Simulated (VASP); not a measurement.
# Al18Cl in VASP: further runs, part 2 of 2

VASP 6.6.1. The steps go on from the part before.

## 3. Single point, PBEsol

INCAR reads:

```
SYSTEM = Al18Cl
ALGO     = Normal         ! electronic algorithm
EDIFF    = 1E-6           ! SCF threshold, eV
ENCUT    = 520            ! plane-wave cutoff, eV
GGA      = PS             ! functional
ISIF     = 2              ! what is computed and relaxed
ISMEAR   = 0              ! smearing method
LASPH    = .TRUE.         ! aspherical terms in the spheres
LCHARG   = .TRUE.         ! write CHGCAR
LELF     = .TRUE.         ! ELF
LREAL    = Auto         
LVHAR    = .TRUE.       
LWAVE    = .FALSE.        ! write WAVECAR
NBANDS   = 46             ! bands
NELM     = 60             ! most SCF steps
PREC     = Accurate       ! precision mode
SIGMA    = 0.05           ! smearing width, eV
```

KPOINTS reads:

```
k-points
0
G
  2 4 1
  0 0 0
```

POSCAR reads:

```
Al18Cl
1.0
   12.1500000000      0.0000000000      0.0000000000
    0.0000000000      5.7275650000      0.0000000000
    0.0000000000      0.0000000000     15.8637820000
Al Cl
18 1
Direct
    0.0000000000      0.0000000000      0.0630366700
    0.3333333300      0.0000000000      0.0630366700
    0.6666666700      0.0000000000      0.0630366700
    0.0000000000      0.4999999900      0.0630366700
    0.3333333300      0.4999999900      0.0630366700
    0.6666666700      0.4999999900      0.0630366700
    0.1666864637      0.2500925755      0.1524519141
    0.4997609563      0.2501060636      0.1530703724
    0.8333706527      0.2501439875      0.1537441563
    0.1693900136      0.7501377494      0.1520220469
    0.4972099000      0.7500856693      0.1524261725
    0.8333651085      0.7501402295      0.1549783228
    0.0026309070     -0.0024324396      0.2426356402
    0.3328937157      0.0181047075      0.2436943718
    0.6642465403     -0.0023599955      0.2427192471
    0.0026276029      0.5028115381      0.2426575709
    0.3328709560      0.4838226856      0.2435836945
    0.6642506685      0.5027245196      0.2427401379
    0.3328146219      0.7517241255      0.3595344232
```

Potentials or basis: VASP PAW PBE potentials, release 64 (Al, Cl).

Started as:

```bash
> cat potpaw_PBE.64/Al/POTCAR potpaw_PBE.64/Cl/POTCAR > POTCAR
> mpirun -np 1 vasp_std > vasp.out
```

OUTCAR:

```text
SYSTEM = Al18Cl
   EDIFF = 1E-6
   ENCUT = 520
   GGA = PS
   ISIF = 2
   ISMEAR = 0
   LASPH = .TRUE.
   LREAL = Auto
   NELM = 60
   PREC = Accurate

 ion  position               nearest neighbor table
   1  0.000  0.000  0.063-  13 2.85   7 2.86   4 2.86   4 2.86   9 2.87  12 2.88  10 2.88
   2  0.333  0.000  0.063-  10 2.83  11 2.83   7 2.86   8 2.86   5 2.86   5 2.86  14 2.87
   3  0.667  0.000  0.063-  15 2.85   6 2.86   6 2.86   8 2.86   9 2.87  12 2.88  11 2.88
   4  0.000  0.500  0.063-  16 2.85   7 2.86   1 2.86   1 2.86   9 2.87  12 2.88  10 2.88
   5  0.333  0.500  0.063-  10 2.83  11 2.83   7 2.86   8 2.86   2 2.86   2 2.86  17 2.87
   6  0.667  0.500  0.063-  18 2.85   8 2.86   3 2.86   3 2.86   9 2.87  12 2.88  11 2.88
   7  0.167  0.250  0.152-  14 2.82  17 2.82  13 2.85  16 2.85   5 2.86   4 2.86   2 2.86   1 2.86
                            10 2.86  10 2.86
   8  0.500  0.250  0.153-  14 2.82  17 2.82  15 2.85  18 2.85   5 2.86   2 2.86   6 2.86  11 2.86
                            11 2.86   3 2.86
   9  0.833  0.250  0.154-  12 2.86  12 2.86   4 2.87   6 2.87   1 2.87   3 2.87  15 2.88  18 2.88
                            13 2.88  16 2.88
  10  0.169  0.750  0.152-   2 2.83   5 2.83  16 2.86  13 2.86   7 2.86   7 2.86   1 2.88   4 2.88
                            17 2.90  14 2.90
[... 226 lines left out ...]
      4      -9.3857      2.00000
      5      -7.1029      2.00000
      6      -6.5442      2.00000
[... 259 lines left out ...]
     41       1.7096      0.00000
     42       1.7750      0.00000
 [bands above 42 left out]

------------------------ aborting loop because EDIFF is reached ----------------------------------------

  FORCE on cell =-STRESS in cart. coord.  units (eV):
  Direction    XX          YY          ZZ          XY          YZ          ZX
  --------------------------------------------------------------------------------------
  -------------------------------------------------------------------------------------
  Total      -12.3725174    -26.5847107      0.1881611     -0.0001477     -0.0240752      0.0190423
  in kB      -17.9562489    -38.5824217      0.2730785     -0.0002143     -0.0349404      0.0276362
  external PRESSURE =     -18.7551974 kB  Pullay stress =       0.0000000 kB

 VOLUME and BASIS-vectors are now :
 -----------------------------------------------------------------------------
  energy-cutoff  :      520.00
  volume of cell :     1103.96
      direct lattice vectors                 reciprocal lattice vectors
    12.150000000  0.000000000  0.000000000     0.082304527  0.000000000  0.000000000
     0.000000000  5.727565000  0.000000000     0.000000000  0.174594265  0.000000000
     0.000000000  0.000000000 15.863782000     0.000000000  0.000000000  0.063036671

 POSITION                                       TOTAL-FORCE (eV/Angst)
 -----------------------------------------------------------------------------------
      0.00000      0.00000      1.00000         0.037579     -0.041219      0.010804
      4.05000      0.00000      1.00000         0.007458      0.365535     -0.080220
      8.10000      0.00000      1.00000        -0.047447     -0.039530      0.018637
      0.00000      2.86378      1.00000         0.037869      0.042296      0.011207
      4.05000      2.86378      1.00000         0.007147     -0.363749     -0.084487
      8.10000      2.86378      1.00000        -0.047486      0.040501      0.018719
[... 11 lines left out ...]
      8.07065      2.87939      3.85078         0.006549     -0.003217      0.006414
      4.04370      4.30555      5.70358         0.000714     -0.002089     -0.015178
 -----------------------------------------------------------------------------------
    total drift:                               -0.003497      0.003338     -0.018646

  FREE ENERGIE OF THE ION-ELECTRON SYSTEM (eV)
  ---------------------------------------------------
  free  energy   TOTEN  =       -68.0239707586 eV

  energy  without entropy=      -68.0148098454  energy(sigma->0) =      -68.01939030
```

Wall time 18 min (1 thread of Intel Xeon Platinum 8488C (Sapphire Rapids), shared host); peak memory 1 GiB.

What came out:

* Free energy: -68.0240 eV
* Largest force: 0.374 eV/Å
* Band gap on the k mesh: zero (an odd number of electrons rules out a gap without spin polarisation)

Forces in eV/Å, atoms in the order of the input:
```
Al   0.038 -0.041  0.011
Al   0.007  0.366 -0.080
Al  -0.047 -0.040  0.019
Al   0.038  0.042  0.011
Al   0.007 -0.364 -0.084
Al  -0.047  0.041  0.019
Al   0.000  0.002  0.015
Al   0.003  0.000  0.004
Al   0.000  0.000 -0.004
Al   0.011  0.001  0.014
Al  -0.013  0.002  0.007
Al  -0.001  0.000 -0.007
Al  -0.008  0.006  0.008
Al   0.003  0.013  0.029
Al   0.007  0.003  0.006
Al  -0.008 -0.007  0.008
Al   0.005 -0.019  0.033
Al   0.007 -0.003  0.006
Cl   0.001 -0.002 -0.015
```

Levels at points of the mesh, in eV from the Fermi level:
| k point | band 28 | band 29 | band 30 | band 31 | band 32 | band 33 |
| --- | --- | --- | --- | --- | --- | --- |
| (0.00, 0.00, 0.00) | -1.36 | -1.13 | -1.06 | -1.02 | -0.61 | -0.32 |
| (0.50, 0.00, 0.00) | -1.02 | -0.90 | -0.28 | 0.01 | 0.24 | 0.36 |
| (0.00, 0.50, 0.00) | -0.51 | -0.44 | -0.37 | -0.31 | 0.13 | 0.21 |
| (0.50, 0.50, 0.00) | -0.50 | -0.01 | 0.41 | 0.42 | 0.44 | 0.49 |

Caveat: there is no dipole correction, which matters where the two faces differ; the PAW data sets were made with another functional, which shifts forces and pressure a little.

## 4. Single point, PBEsol

INCAR reads:

```
PREC     = Accurate       # precision mode
ENCUT    = 520            # plane-wave cutoff, eV
EDIFF    = 1E-6           # SCF threshold, eV
ISMEAR   = 0              # smearing method
SIGMA    = 0.05           # smearing width, eV
LREAL    = Auto         
LASPH    = T              # aspherical terms in the spheres
NELM     = 80             # most SCF steps
ALGO     = Normal         # electronic algorithm
ISIF     = 2              # what is computed and relaxed
LWAVE    = F              # write WAVECAR
LCHARG   = F              # write CHGCAR
GGA      = PS             # functional
NBANDS   = 46             # bands
```

KPOINTS reads:

```
regular mesh
0
Gamma
  2 4 1
```

POSCAR reads:

```
Al18Cl
1.0
   12.1500000000      0.0000000000      0.0000000000
    0.0000000000      5.7275650000      0.0000000000
    0.0000000000      0.0000000000     15.8637820000
Al Cl
18 1
Direct
    0.0000000000      0.0000000000      0.0630366706
    0.3333333333      0.0000000000      0.0630366706
    0.6666666667      0.0000000000      0.0630366706
    0.0000000000      0.5000000873      0.0630366706
    0.3333333333      0.5000000873      0.0630366706
    0.6666666667      0.5000000873      0.0630366706
    0.1668203292      0.2495612010      0.1531381987
    0.5005534156      0.2492715491      0.1535897304
    0.8330539095      0.2494564444      0.1528146315
    0.1668782716      0.7496747745      0.1545913200
    0.5032886420      0.7502738075      0.1535271350
    0.8300494650      0.7502675221      0.1524811044
   -0.0021361317     -0.0030730337      0.2423618151
    0.3352960494     -0.0026267707      0.2428789680
    0.6673836214      0.0164235587      0.2443759628
   -0.0022946502      0.5018218039      0.2423299816
    0.3354334979      0.5012374369      0.2427783614
    0.6672816461      0.4820488288      0.2448996715
    0.6667018107      0.7486485094      0.3604510576
```

Started as:

```bash
> cat potpaw_PBE.64/Al/POTCAR potpaw_PBE.64/Cl/POTCAR > POTCAR
> mpirun -np 1 vasp_std > vasp.out
```

Run time: 16 min. Hardware: 1 thread of Intel Xeon Platinum 8488C (Sapphire Rapids), shared host; peak memory 1 GiB.

Results (log left out):

| Item | Value |
| --- | --- |
| Free energy | -68.0242 eV |
| Largest force | 0.383 eV/Å |
| Band gap on the k mesh | zero (an odd number of electrons rules out a gap without spin polarisation) |

Forces on the atoms (eV/Å):
```
Al  -0.049 -0.047  0.006
Al   0.072 -0.045  0.027
Al  -0.014  0.376 -0.073
Al  -0.052  0.044  0.010
Al   0.076  0.041  0.030
Al  -0.014 -0.376 -0.052
Al  -0.011  0.004  0.000
Al  -0.015  0.021 -0.006
Al   0.016  0.017  0.006
Al  -0.010 -0.005  0.003
Al  -0.010 -0.023 -0.015
Al   0.015 -0.021  0.018
Al   0.004  0.001  0.016
Al  -0.001 -0.010  0.000
Al  -0.008  0.001  0.021
Al   0.004  0.003  0.015
Al   0.000  0.017  0.000
Al  -0.007  0.003 -0.016
Cl   0.005  0.002  0.010
```

Levels at points of the mesh, in eV from the Fermi level:
| k point | band 26 | band 27 | band 28 | band 29 | band 30 | band 31 | band 32 | band 33 | band 34 | band 35 |
| --- | --- | --- | --- | --- | --- | --- | --- | --- | --- | --- |
| (0.00, 0.00, 0.00) | -1.43 | -1.39 | -1.35 | -1.12 | -1.05 | -1.01 | -0.60 | -0.33 | -0.07 | 0.06 |
| (0.50, 0.00, 0.00) | -1.41 | -1.24 | -1.02 | -0.90 | -0.28 | 0.00 | 0.25 | 0.37 | 0.38 | 0.45 |
| (0.00, 0.50, 0.00) | -0.71 | -0.57 | -0.50 | -0.43 | -0.36 | -0.31 | 0.14 | 0.21 | 0.94 | 1.08 |
| (0.50, 0.50, 0.00) | -0.88 | -0.79 | -0.50 | 0.00 | 0.42 | 0.43 | 0.44 | 0.50 | 0.62 | 0.96 |

Caveat: there is no dipole correction, which matters where the two faces differ; the PAW data sets were made with another functional, which shifts forces and pressure a little.

## 5. Single point, PBEsol

INCAR reads:

```
PREC = Accurate
ENCUT = 520
EDIFF = 1E-6
ISMEAR = 0
SIGMA = 0.05
LREAL = Auto
LASPH = True
NELM = 100
ALGO = Normal
ISIF = 2
LWAVE = False
LCHARG = True
GGA = PS
LELF = True
LVHAR = True
NBANDS = 46
```

KPOINTS reads:

```
Automatic mesh
0
Gamma
  2 4 1
```

POSCAR reads:

```
Al18Cl
1.0
   12.1500000000      0.0000000000      0.0000000000
    0.0000000000      5.7275650000      0.0000000000
    0.0000000000      0.0000000000     15.8637820000
Al Cl
18 1
Direct
    0.0000000000      0.0000000000      0.0630366706
    0.3333333333      0.0000000000      0.0630366706
    0.6666666667      0.0000000000      0.0630366706
    0.0000000000      0.4999999127      0.0630366706
    0.3333333333      0.4999999127      0.0630366706
    0.6666666667      0.4999999127      0.0630366706
    0.1666864198      0.2500926659      0.1524519185
    0.4997609877      0.2501061097      0.1530703712
    0.8333706173      0.2501439966      0.1537441702
    0.1693900412      0.7501377985      0.1520220714
    0.4972098765      0.7500855948      0.1524261995
    0.8333651029      0.7501402428      0.1549783021
    0.0026309465     -0.0024324473      0.2426356464
    0.3328937449      0.0181047269      0.2436943473
    0.6642465021     -0.0023599907      0.2427192330
    0.0026275720      0.5028115787      0.2426575832
    0.3328709465      0.4838227065      0.2435837179
    0.6642506996      0.5027244562      0.2427401612
    0.3328146502      0.7517241620      0.3595344414
```

Started as:

```bash
> cat potpaw_PBE.64/Al/POTCAR potpaw_PBE.64/Cl/POTCAR > POTCAR
> mpirun -np 1 vasp_std > vasp.out
```

Wall time 9 min (1 thread of AMD EPYC 7R13 (Zen 3), shared host); peak memory 0.97 GiB.

Results (log left out):

```
Free energy            : -68.0240 eV
Largest force          : 0.374 eV/Å
Band gap on the k mesh : zero (an odd number of electrons rules out a gap without spin polarisation)
```

Forces on the atoms (eV/Å):
```
Al   0.038 -0.041  0.011
Al   0.007  0.366 -0.080
Al  -0.047 -0.040  0.019
Al   0.038  0.042  0.011
Al   0.007 -0.364 -0.084
Al  -0.047  0.041  0.019
Al   0.000  0.002  0.015
Al   0.003  0.000  0.004
Al   0.000  0.000 -0.004
Al   0.011  0.001  0.014
Al  -0.013  0.002  0.007
Al  -0.001  0.000 -0.007
Al  -0.008  0.006  0.008
Al   0.003  0.013  0.029
Al   0.007  0.003  0.006
Al  -0.008 -0.007  0.008
Al   0.005 -0.019  0.033
Al   0.007 -0.003  0.006
Cl   0.001 -0.002 -0.015
```

Levels at points of the mesh, in eV from the Fermi level:
```csv
k point,band 28,band 29,band 30,band 31,band 32,band 33
"(0.00, 0.00, 0.00)",-1.36,-1.13,-1.06,-1.02,-0.61,-0.32
"(0.50, 0.00, 0.00)",-1.02,-0.90,-0.28,0.01,0.24,0.36
"(0.00, 0.50, 0.00)",-0.51,-0.44,-0.37,-0.31,0.13,0.21
"(0.50, 0.50, 0.00)",-0.50,-0.01,0.41,0.42,0.44,0.49
```

Caveat: there is no dipole correction, which matters where the two faces differ; the PAW data sets were made with another functional, which shifts forces and pressure a little.

## 6. Single point, PBEsol

INCAR reads:

```
PREC = Accurate ; ENCUT = 520
EDIFF = 1E-6 ; ISMEAR = 0
SIGMA = 0.05 ; LREAL = Auto
LASPH = T ; NELM = 80
ALGO = Normal ; ISIF = 2
LWAVE = F ; LCHARG = F
GGA = PS ; NBANDS = 46
```

KPOINTS is that of step 5.

POSCAR reads:

```
Al18Cl
1.0
   12.1500000000      0.0000000000      0.0000000000
    0.0000000000      5.7275650000      0.0000000000
    0.0000000000      0.0000000000     15.8637820000
Al Cl
18 1
Direct
    0.0000000000      0.0000000000      0.0630366706
    0.3333333333      0.0000000000      0.0630366706
    0.6666666667      0.0000000000      0.0630366706
    0.0000000000      0.4999999127      0.0630366706
    0.3333333333      0.4999999127      0.0630366706
    0.6666666667      0.4999999127      0.0630366706
    0.1660562963      0.2499709737      0.1492632085
    0.4999819753      0.2500219552      0.1506456657
    0.8339532510      0.2499460067      0.1493140791
    0.1708937449      0.7499771718      0.1603614447
    0.4999872428      0.7499071595      0.1416319891
    0.8291200000      0.7499349200      0.1604093526
    0.0000285597      0.0012183188      0.2425632803
    0.3380697942      0.0090638867      0.2452613759
    0.6618697119      0.0089741452      0.2452783327
    0.0000300412      0.4986228877      0.2425577331
    0.3379605761      0.4906861816      0.2451980871
    0.6620186008      0.4905824727      0.2451878751
    0.4999743210      0.7507928762      0.3401961146
```

Potentials or basis: VASP PAW PBE potentials, release 64 (Al, Cl).

Started as:

```bash
> cat potpaw_PBE.64/Al/POTCAR potpaw_PBE.64/Cl/POTCAR > POTCAR
> mpirun -np 1 vasp_std > vasp.out
```

Wall time 10 min (1 thread of Intel Xeon Platinum 8488C (Sapphire Rapids), shared host); peak memory 1 GiB.

The run converged. Its results:

```yaml
Free_energy: -67.2775 eV
Largest_force: 0.240 eV/Å
Band_gap_on_the_k_mesh: zero (an odd number of electrons rules out a gap without spin polarisation)
```

Forces on the atoms (eV/Å):
```
Al  -0.001  0.041  0.057
Al  -0.075  0.226  0.000
Al   0.075  0.226  0.001
Al  -0.001 -0.041  0.057
Al  -0.075 -0.227 -0.003
Al   0.075 -0.227 -0.002
Al   0.012  0.000 -0.015
Al   0.001  0.000 -0.008
Al  -0.012  0.000 -0.016
Al   0.003  0.000  0.012
Al   0.001 -0.001 -0.021
Al  -0.004  0.001  0.011
Al   0.000 -0.002  0.006
Al  -0.009  0.011 -0.011
Al   0.010  0.010 -0.011
Al   0.000  0.002  0.006
Al  -0.013 -0.014 -0.013
Al   0.013 -0.013 -0.013
Cl   0.000  0.008 -0.038
```

Levels at points of the mesh, in eV from the Fermi level:
| k point | band 26 | band 27 | band 28 | band 29 | band 30 | band 31 | band 32 | band 33 | band 34 | band 35 |
| --- | --- | --- | --- | --- | --- | --- | --- | --- | --- | --- |
| (0.00, 0.00, 0.00) | -1.37 | -1.37 | -1.31 | -1.14 | -1.11 | -0.71 | -0.63 | -0.57 | -0.42 | 0.14 |
| (0.50, 0.00, 0.00) | -1.28 | -1.10 | -0.99 | -0.96 | -0.54 | -0.02 | 0.02 | 0.22 | 0.35 | 0.38 |
| (0.00, 0.50, 0.00) | -0.66 | -0.60 | -0.53 | -0.47 | -0.40 | 0.11 | 0.15 | 0.22 | 0.33 | 1.02 |
| (0.50, 0.50, 0.00) | -0.86 | -0.80 | -0.25 | -0.18 | 0.27 | 0.41 | 0.43 | 0.44 | 0.47 | 0.92 |

Caveat: there is no dipole correction, which matters where the two faces differ; the PAW data sets were made with another functional, which shifts forces and pressure a little.

## 7. The runs side by side

| cell | gap on the mesh (eV) | largest force (eV/Å) |
| --- | --- | --- |
| as given, atomic positions A | none | 0.38 |
| as given, atomic positions B | none | 0.37 |
| as given, atomic positions C | none | 0.24 |

Alike in all rows: task single point; level PBEsol; potentials or basis VASP PAW PBE potentials, release 64 (Al, Cl); no spin polarisation; k mesh 2 × 4 × 1; cutoff (eV) 520; smearing gaussian 0.05 eV.

Caveats: there is no dipole correction, which matters where the two faces differ; the PAW data sets were made with another functional, which shifts forces and pressure a little.

Total energies depend on the potentials used, so only differences within one code and one set of settings carry meaning.
